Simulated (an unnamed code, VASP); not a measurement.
## AlCo3: VASP beside the unnamed code

```
CELL_PARAMETERS angstrom
3.57495 0.00000 0.00000
0.00000 3.57495 0.00000
0.00000 0.00000 3.57495
ATOMIC_POSITIONS crystal
Al 0.00000 0.00000 0.00000
Co 0.50000 0.50000 0.00000
Co 0.50000 0.00000 0.50000
Co 0.00000 0.50000 0.50000
```

Alike in both runs: task single point; functional PBEsol; k mesh 12 × 12 × 12; occupations gaussian, width 0.1 eV; collinear spin.

|  | VASP | unnamed code |
| --- | --- | --- |
| version | VASP 6.6.1 | unnamed code |
| potentials or method | VASP PAW PBE potentials, release 64 (Al, Co) | scalar-relativistic, plane waves, PAW |
| plane-wave cutoff (eV) | 520 | 420 |
| valence electrons in the cell | 30 | 54 |

|  | VASP | unnamed code | unnamed code less VASP |
| --- | --- | --- | --- |
| gap on the k mesh at the Fermi level (eV) | none | none | - |
| pressure (GPa) | -13.9 | -7.4 | +6.51 |
| net moment per atom (μB) | 0.00 | 0.97 | +0.969 |
| size of the moment on the site where the two differ most (μB) | 0.00 | 1.35 | +1.345 |

The net moments are unlike, so the other rows may belong to different states. VASP's potentials were made for PBE, not for PBEsol. Site moments also hang on the region over which each program counts them. A gap of «none» marks a metal or a gap that the smearing closes. VASP's potentials hold 30 valence electrons a cell and the unnamed code's 54, so a difference there can come from the potentials and not from the codes.

Cost of the runs:

- unnamed code: 40 s of wall time on 1 thread of a virtual AMD Turin (Zen 5), started by `dft run input.yaml --threads 1 --pin off --max-ram 2560MiB --backend cpu --events-out ev --progress --plain --runs-dir out`.

Each run was timed once on a host shared with other jobs, which can slow it. A time includes anything else that the run computed. The unnamed code was a development build.
